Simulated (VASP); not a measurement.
# Cd4Se3S (P-4m2) in VASP: notebook

Cd4Se3S is run at these levels: PBE; tasks: single point, relaxation of cell and atoms.

Everything below comes from runs of VASP 6.6.1. Logs are shortened: lines on timing, memory, paths and dates and some standing lists are left out, and cuts for length are marked.

**1. The cell of the first run**

It takes space group P-4m2 (No. 115, tetragonal). The conventional cell has a = 4.337 Å, b = 4.337 Å, c = 12.233 Å, α = 90.00°, β = 90.00°, γ = 90.00°. Cd (site symmetry 2mm) has 2 S at 2.59 Å and 2 Se at 2.67 Å within 3.4 Å. Cd (site symmetry 2mm) has 4 Se at 2.68 Å within 3.5 Å. Se (site symmetry 2mm) has 4 Cd at 2.67 to 2.68 Å within 3.5 Å. Within 3.5 Å of Se (site symmetry -4m2) lie 4 Cd at 2.68 Å. Within 3.4 Å of S (site symmetry -4m2) lie 4 Cd at 2.59 Å.

**2. Single point, PBE**

INCAR reads:

```
SYSTEM = Cd4Se3S
  PREC = Accurate
  ENCUT = 520
  EDIFF = 1E-6
  ISMEAR = 0
  SIGMA = 0.02
  LREAL = .FALSE.
  LASPH = .TRUE.
  NELM = 100
  ALGO = Normal
  ISIF = 2
  LWAVE = .FALSE.
  LCHARG = .TRUE.
  GGA = PE
  LELF = .TRUE.
  LVHAR = .TRUE.
  NBANDS = 46
```

KPOINTS reads:

```
Automatic mesh
0
G
  8 8 4
  0 0 0
```

POSCAR reads:

```
Cd4Se3S
1.0
    4.3365107000      0.0000000000      0.0000000000
    0.0000000000      4.3365107000      0.0000000000
    0.0000000000      0.0000000000     12.2326173000
Cd Se S
4 3 1
Direct
    0.5000000000      0.0000000000      0.8843510000
    0.0000000000      0.5000000000      0.1156490000
    0.5000000000      0.0000000000      0.3716570000
    0.0000000000      0.5000000000      0.6283430000
    0.5000000000      0.5000000000      0.2435710000
    0.0000000000      0.0000000000      0.5000000000
    0.5000000000      0.5000000000      0.7564290000
    0.0000000000      0.0000000000      0.0000000000
```

Potentials or basis: VASP PAW PBE potentials, release 64 (Cd, Se, S).

Run with:

```bash
$ cat potpaw_PBE.64/Cd/POTCAR potpaw_PBE.64/Se/POTCAR potpaw_PBE.64/S/POTCAR > POTCAR
$ mpirun -np 1 vasp_std > vasp.out
```

OUTCAR:

```text
SYSTEM = Cd4Se3S
   PREC = Accurate
   ENCUT = 520
   EDIFF = 1E-6
   ISMEAR = 0
   LREAL = .FALSE.
   LASPH = .TRUE.
   NELM = 100
   ISIF = 2
   GGA = PE

 ion  position               nearest neighbor table
   1  0.500  0.000  0.884-   8 2.59   8 2.59   7 2.67   7 2.67
   2  0.000  0.500  0.116-   8 2.59   8 2.59   5 2.67   5 2.67
   3  0.500  0.000  0.372-   5 2.68   5 2.68   6 2.68   6 2.68
   4  0.000  0.500  0.628-   7 2.68   7 2.68   6 2.68   6 2.68
   5  0.500  0.500  0.244-   2 2.67   2 2.67   3 2.68   3 2.68
   6  0.000  0.000  0.500-   3 2.68   4 2.68   4 2.68   3 2.68
   7  0.500  0.500  0.756-   1 2.67   1 2.67   4 2.68   4 2.68
   8  0.000  0.000  0.000-   1 2.59   2 2.59   2 2.59   1 2.59

  LATTYP: Found a simple tetragonal cell.
 ALAT       =     4.3365107000
 C/A-ratio  =     2.8208433338

  Lattice vectors:

 A1 = (   4.3365107000,   0.0000000000,   0.0000000000)
 A2 = (   0.0000000000,   4.3365107000,   0.0000000000)
 A3 = (   0.0000000000,   0.0000000000,  12.2326173000)

Analysis of symmetry for initial positions (statically):
=====================================================================
 Subroutine PRICEL returns:
 Original cell was already a primitive cell.

 Routine SETGRP: Setting up the symmetry group for a
 simple tetragonal supercell.

 Subroutine GETGRP returns: Found  8 space group operations
 (whereof  8 operations were pure point group operations)
 out of a pool of 16 trial point group operations.

The static configuration has the point symmetry D_2d.

Analysis of symmetry for dynamics (positions and initial velocities):
=====================================================================
 Subroutine PRICEL returns:
 Original cell was already a primitive cell.

 Routine SETGRP: Setting up the symmetry group for a
 simple tetragonal supercell.

 Subroutine GETGRP returns: Found  8 space group operations
 (whereof  8 operations were pure point group operations)
 out of a pool of 16 trial point group operations.

The dynamic configuration has the point symmetry D_2d.

 Subroutine INISYM returns: Found  8 space group operations
 (whereof  8 operations are pure point group operations),
 and found     1 'primitive' translations

----------------------------------------------------------------------------------------

                                     Primitive cell

  volume of cell :     230.0383

  direct lattice vectors                    reciprocal lattice vectors
     4.336510700  0.000000000  0.000000000     0.230600146  0.000000000  0.000000000
     0.000000000  4.336510700  0.000000000     0.000000000  0.230600146  0.000000000
     0.000000000  0.000000000 12.232617300     0.000000000  0.000000000  0.081748654

  length of vectors
     4.336510700  4.336510700 12.232617300     0.230600146  0.230600146  0.081748654

  position of ions in fractional coordinates (direct lattice)
     0.500000000  0.000000000  0.884351000
     0.000000000  0.500000000  0.115649000
     0.500000000  0.000000000  0.371657000
     0.000000000  0.500000000  0.628343000
     0.500000000  0.500000000  0.243571000
     0.000000000  0.000000000  0.500000000
     0.500000000  0.500000000  0.756429000
     0.000000000  0.000000000  0.000000000

  ion indices of the primitive-cell ions
   primitive index   ion index
                 1           1
                 2           2
                 3           3
                 4           4
                 5           5
                 6           6
                 7           7
                 8           8

----------------------------------------------------------------------------------------

 KPOINTS: Automatic mesh

Automatic generation of k-mesh.
 Grid dimensions read from file:
 generate k-points for:    8    8    4

 Generating k-lattice:

  Cartesian coordinates                     Fractional coordinates (reciprocal lattice)
     0.028825018  0.000000000  0.000000000     0.125000000  0.000000000  0.000000000
     0.000000000  0.028825018  0.000000000     0.000000000  0.125000000  0.000000000
     0.000000000  0.000000000  0.020437164     0.000000000  0.000000000  0.250000000

  Length of vectors
     0.028825018  0.028825018  0.020437164

  Shift w.r.t. Gamma in fractional coordinates (k-lattice)
     0.000000000  0.000000000  0.000000000

 Subroutine IBZKPT returns following result:
 ===========================================

 Found     45 irreducible k-points:

 Following reciprocal coordinates:
            Coordinates               Weight
  0.000000  0.000000  0.000000      1.000000
  0.125000  0.000000  0.000000      4.000000
  0.250000  0.000000  0.000000      4.000000
  0.375000  0.000000  0.000000      4.000000
  0.500000  0.000000  0.000000      2.000000
  0.125000  0.125000  0.000000      4.000000
[... 16 lines left out ...]
  0.375000  0.125000  0.250000     16.000000
  0.500000  0.125000  0.250000      8.000000
 [... further k-points ...]
   k-points           NKPTS =     45   k-points in BZ     NKDIM =     45   number of bands    NBANDS=     46
   number of dos      NEDOS =    301   number of ions     NIONS =      8
   total plane-waves  NPLWV =  98304
   dimension x,y,z NGX =    32 NGY =   32 NGZ =   96
   dimension x,y,z NGXF=    64 NGYF=   64 NGZF=  192
   ions per type =               4   3   1
   NGX,Y,Z   is equivalent  to a cutoff of  12.27, 12.27, 13.05 a.u.
   NGXF,Y,Z  is equivalent  to a cutoff of  24.54, 24.54, 26.09 a.u.
 SYSTEM =  Cd4Se3S
   PREC   = accura    normal or accurate (medium, high low for compatibility)
   ISTART =      0    job   : 0-new  1-cont  2-samecut
   ICHARG =      2    charge: 1-file 2-atom 10-const
   ISPIN  =      1    spin polarized calculation?
   LNONCOLLINEAR =      F non collinear calculations
   LSORBIT =      F    spin-orbit coupling
   LASPH  =      T    aspherical Exc in radial PAW
   ENCUT  =  520.0 eV  38.22 Ry    6.18 a.u.   8.06  8.06 22.74*2*pi/ulx,y,z
   NELM   =    100;   NELMIN=  2; NELMDL= -5     # of ELM steps
   EDIFF  = 0.1E-05   stopping-criterion for ELM
   LREAL  =      F    real-space projection
   EDIFFG = 0.1E-04   stopping-criterion for IOM
   NSW    =      0    number of steps for IOM
   IBRION =     -1    ionic relax: 0-MD 1-quasi-New 2-CG
   NFREE  =      0    steps in history (QN), initial steepest desc. (CG)
   ISIF   =      2    stress and relaxation
   ISYM   =      2    0-nonsym 1-usesym 2-fastsym
   POTIM  = 0.5000    time-step for ionic-motion
   TEBEG  =    0.0;   TEEND  =   0.0 temperature during run
   PSTRESS=    0.0 pullay stress
   NELECT =      72.0000    total number of electrons
   NUPDOWN=      -1.0000    fix difference up-down
   EMIN   =  10.00;   EMAX   =-10.00  energy-range for DOS
   EFERMI =   0.00;   METHOD = LEGACY
   ISMEAR =     0;   SIGMA  =   0.02  broadening in eV -4-tet -1-fermi 0-gaus
   EFERMI_NEDOS =   21; number of points for ismear=-14 and -15
   IALGO  =     38    algorithm
   IMIX   =      4    mixing-type and parameters
     AMIX     =   0.40;   BMIX     =  1.00
     AMIX_MAG =   1.60;   BMIX_MAG =  1.00
  volume/ion in A,a.u.               =      28.75       194.05
  Fermi-wavevector in a.u.,A,eV,Ry     =   1.111524  2.100476 16.809808  1.235486
  Thomas-Fermi vector in A             =   2.248088
   LORBIT       =      0    0 simple, 1 ext, 2 COOP (PROOUT), +10 PAW based schemes
   GGA     = PE    functional components
   LHFCALC =     F    Hartree Fock is set to
   AEXX    =    0.0000 exact exchange contribution
   IVDW    =     0    specifies the selected vdW correction
   LEPSILON=     F    determine dielectric tensor
   LRPA    =     F    only Hartree local field effects (RPA)
 non-spin polarized calculation
 Gauss-broadening in eV      SIGMA  =   0.02
  energy-cutoff  :      520.00
  volume of cell :      230.04
 maximum number of plane-waves:      6272
   NGX = 17   NGY = 17   NGZ = 45

 number of electron      71.9999971 magnetization

 Free energy of the ion-electron system (eV)
  ---------------------------------------------------
  ext. energy  EPLUGINS =         0.00000000
  ---------------------------------------------------
  free energy    TOTEN  =       -22.61481586 eV

  energy without entropy =      -22.61481586  energy(sigma->0) =      -22.61481586

 E-fermi :   0.7223     XC(G=0):  -8.7119

 val. band max:        0.6398655011   @ k =   0.0000   0.0000   0.0000
 cond. band min:       1.2321040621   @ k =   0.0000   0.0000   0.0000
 fundamental gap:      0.5922385610
 Fermi energy:         0.7223392353

 k-point     1 :       0.0000    0.0000    0.0000
  band No.  band energies     occupation
      1     -11.6346      2.00000
      2     -11.4278      2.00000
      3     -11.3910      2.00000
      4     -11.1780      2.00000
      5      -7.1095      2.00000
      6      -7.1095      2.00000
[... 38 lines left out ...]
     45       6.7017      0.00000
     46       6.7053      0.00000

 k-point     2 :       0.1250    0.0000    0.0000
  band No.  band energies     occupation
      1     -11.6013      2.00000
      2     -11.4109      2.00000
      3     -11.3744      2.00000
      4     -11.1784      2.00000
      5      -7.1012      2.00000
      6      -7.0882      2.00000
[... 38 lines left out ...]
     45       6.7913      0.00000
     46       6.9112      0.00000

 k-point     3 :       0.2500    0.0000    0.0000
  band No.  band energies     occupation
      1     -11.5135      2.00000
      2     -11.3697      2.00000
      3     -11.3345      2.00000
      4     -11.1855      2.00000
      5      -7.0784      2.00000
      6      -7.0532      2.00000
[... 1018 lines left out ...]
     45       7.1286      0.00000
     46       7.2516      0.00000

 k-point    24 :       0.5000    0.1250    0.2500
  band No.  band energies     occupation
      1     -11.2978      2.00000
      2     -11.2957      2.00000
      3     -11.2935      2.00000
      4     -11.2210      2.00000
      5      -7.0287      2.00000
      6      -7.0112      2.00000
[... 38 lines left out ...]
     45       7.0099      0.00000
     46       7.0412      0.00000

 [... further k-points ...]

------------------------ aborting loop because EDIFF is reached ----------------------------------------

  FORCE on cell =-STRESS in cart. coord.  units (eV):
  Direction    XX          YY          ZZ          XY          YZ          ZX
  --------------------------------------------------------------------------------------
  -------------------------------------------------------------------------------------
  Total        0.3843299      0.3843299      0.4341868      0.0000000      0.0000000      0.0000000
  in kB        2.6767916      2.6767916      3.0240359      0.0000000      0.0000000      0.0000000
  external PRESSURE =       2.7925397 kB  Pullay stress =       0.0000000 kB

 VOLUME and BASIS-vectors are now :
 -----------------------------------------------------------------------------
  energy-cutoff  :      520.00
  volume of cell :      230.04
      direct lattice vectors                 reciprocal lattice vectors
     4.336510700  0.000000000  0.000000000     0.230600146  0.000000000  0.000000000
     0.000000000  4.336510700  0.000000000     0.000000000  0.230600146  0.000000000
     0.000000000  0.000000000 12.232617300     0.000000000  0.000000000  0.081748654

 POSITION                                       TOTAL-FORCE (eV/Angst)
 -----------------------------------------------------------------------------------
      2.16826      0.00000     10.81793        -0.000000     -0.000000     -0.003019
      0.00000      2.16826      1.41469        -0.000000     -0.000000      0.003019
      2.16826      0.00000      4.54634         0.000000      0.000000      0.000814
      0.00000      2.16826      7.68628        -0.000000      0.000000     -0.000814
      2.16826      2.16826      2.97951        -0.000000     -0.000000      0.001528
      0.00000      0.00000      6.11631        -0.000000      0.000000      0.000000
      2.16826      2.16826      9.25311        -0.000000      0.000000     -0.001528
      0.00000      0.00000      0.00000        -0.000000      0.000000      0.000000
 -----------------------------------------------------------------------------------
    total drift:                                0.000000      0.000000      0.000000

  FREE ENERGIE OF THE ION-ELECTRON SYSTEM (eV)
  ---------------------------------------------------
  free  energy   TOTEN  =       -22.6148158644 eV

  energy  without entropy=      -22.6148158644  energy(sigma->0) =      -22.61481586
```

Run time: 7.4 min. Hardware: 1 thread of Intel Xeon (Emerald Rapids), shared host; peak memory 0.54 GiB.

What came out:

* Free energy: -22.6148 eV
* Pressure: 0.3 GPa
* Largest force: 0.003 eV/Å
* Band gap on the k mesh: 0.59 eV

Forces in eV/Å, atoms in the order of the input:
```
Cd   0.000  0.000 -0.003
Cd   0.000  0.000  0.003
Cd   0.000  0.000  0.001
Cd   0.000  0.000 -0.001
Se   0.000  0.000  0.002
Se   0.000  0.000  0.000
Se   0.000  0.000 -0.002
S    0.000  0.000  0.000
```

Caveat: semilocal functionals underestimate gaps, and a narrow one can read as zero.

**3. Relaxation of cell and atoms, PBE**

INCAR reads:

```
  ALGO = Normal
  EDIFF = 1E-7
  EDIFFG = -0.01
  ENCUT = 600
  GGA = PE
  IBRION = 2
  ISIF = 3
  ISMEAR = 0
  KPAR = 4
  LASPH = True
  LCHARG = False
  LREAL = False
  LWAVE = False
  NELM = 60
  NSW = 100
  PREC = Accurate
  SIGMA = 0.02
```

KPOINTS reads:

```
k-points
0
Gamma
  8 8 4
```

POSCAR is that of step 2.

Potentials or basis: VASP PAW PBE potentials, release 64 (Cd, Se, S).

Run with:

```bash
$ cat potpaw_PBE.64/Cd/POTCAR potpaw_PBE.64/Se/POTCAR potpaw_PBE.64/S/POTCAR > POTCAR
$ mpirun -np 4 vasp_std > vasp.out
```

It took 3.2 min on 4 MPI ranks of Intel Xeon Platinum 8559C (Emerald Rapids), shared host; peak memory 0.68 GiB.

Results (log left out):

```yaml
Free_energy: -22.6147 eV
Relaxed_volume: 28.90 Å³/atom
Relaxed_cell: a = 4.343 Å, b = 4.343 Å, c = 12.255 Å, α = 90.00°, β = 90.00°, γ = 90.00°
Space_group_after_relaxing_to_0.1_Å: P-4m2 (No. 115)
Energy_gained_by_relaxing: 0.1 meV/atom
Ionic_steps: 3
Pressure_after_relaxing: 0.0 GPa
Largest_force_after_relaxing: 0.004 eV/Å
Band_gap_on_the_k_mesh: 0.58 eV
```

Forces on the atoms (eV/Å):
```
Cd   0.000  0.000 -0.004
Cd   0.000  0.000  0.004
Cd   0.000  0.000  0.001
Cd   0.000  0.000 -0.001
Se   0.000  0.000  0.001
Se   0.000  0.000  0.000
Se   0.000  0.000 -0.001
S    0.000  0.000  0.000
```

Step by step:
```csv
step,energy change (eV),largest force (eV/Å),pressure (GPa),volume (Å³)
1,0.0000,0.0030,0.23,230.04
2,-0.0008,0.0043,-0.06,231.43
3,-0.0008,0.0040,0.00,231.17
```

Final structure:
```
Cd Se S
1.0
     4.34325    0.00000    0.00000
     0.00000    4.34325    0.00000
     0.00000    0.00000   12.25459
Cd Se S
4 3 1
Direct
  0.50000 0.00000 0.88434
  0.00000 0.50000 0.11566
  0.50000 0.00000 0.37166
  0.00000 0.50000 0.62834
  0.50000 0.50000 0.24358
  0.00000 0.00000 0.50000
  0.50000 0.50000 0.75642
  0.00000 0.00000 0.00000
```

Levels at points of the mesh, in eV from the valence-band top:
```csv
k point,band 33,band 34,band 35,band 36,band 37,band 38,band 39,band 40
"(0.00, 0.00, 0.00)",-0.83,-0.03,0.00,0.00,0.58,3.17,3.20,3.32
"(0.50, 0.00, 0.00)",-0.68,-0.60,-0.58,-0.57,2.38,2.48,3.64,3.71
"(0.50, 0.50, 0.00)",-1.72,-1.68,-1.68,-1.62,3.21,3.40,3.80,3.80
"(0.00, 0.00, 0.50)",-0.39,-0.39,-0.21,-0.21,1.83,1.90,3.48,3.54
"(0.50, 0.00, 0.50)",-1.09,-0.59,-0.58,-0.58,2.96,3.01,3.01,3.15
"(0.50, 0.50, 0.50)",-1.83,-1.83,-1.79,-1.77,3.90,3.94,3.98,4.17
```

Caveat: semilocal functionals underestimate gaps, and a narrow one can read as zero.
